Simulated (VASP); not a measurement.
TiB2: single point with PBE

TiB2, a sheet with vacuum:

```
Ti B
1.0
     3.13723    0.00000    0.00000
    -1.56861    2.71692    0.00000
     0.00000    0.00000   25.07204
Ti B
1 2
Direct
  0.00000 0.00000 0.32647
  0.33333 0.66667 0.27913
  0.66667 0.33333 0.27913
```

The cell was built from a structure type or drawn by symmetry, and may not be a known phase.

```json
{
 "Program": "VASP 6.6.1",
 "Task": "single point",
 "Functional": "PBE",
 "Potentials or basis": "VASP PAW PBE potentials, release 64 (Ti_sv, B)",
 "Cutoff": "520 eV",
 "k mesh": "12 × 12 × 1",
 "Occupations": "gaussian, width 0.02 eV",
 "Spin": "no spin polarisation"
}
```

```
Largest force          : 0.033 eV/Å
Band gap on the k mesh : 0.44 eV
```

Forces in eV/Å, atoms in the order of the input:
```
Ti   0.000  0.000  0.033
B    0.000  0.000 -0.017
B    0.000  0.000 -0.017
```

Levels at points of the mesh, in eV from the valence-band top:
```tsv
k point	band 6	band 7	band 8	band 9	band 10	band 11	band 12	band 13
(0.00, 0.00, 0.00)	-4.66	-2.20	-2.20	-0.22	0.75	0.75	2.17	3.91
(0.50, 0.00, 0.00)	-7.23	-3.35	-1.77	-0.29	0.59	1.98	2.72	3.45
```

Run time: 2.9 min on 1 thread of Intel Xeon 8259CL, with other jobs on the host, peak memory 0.32 GiB.
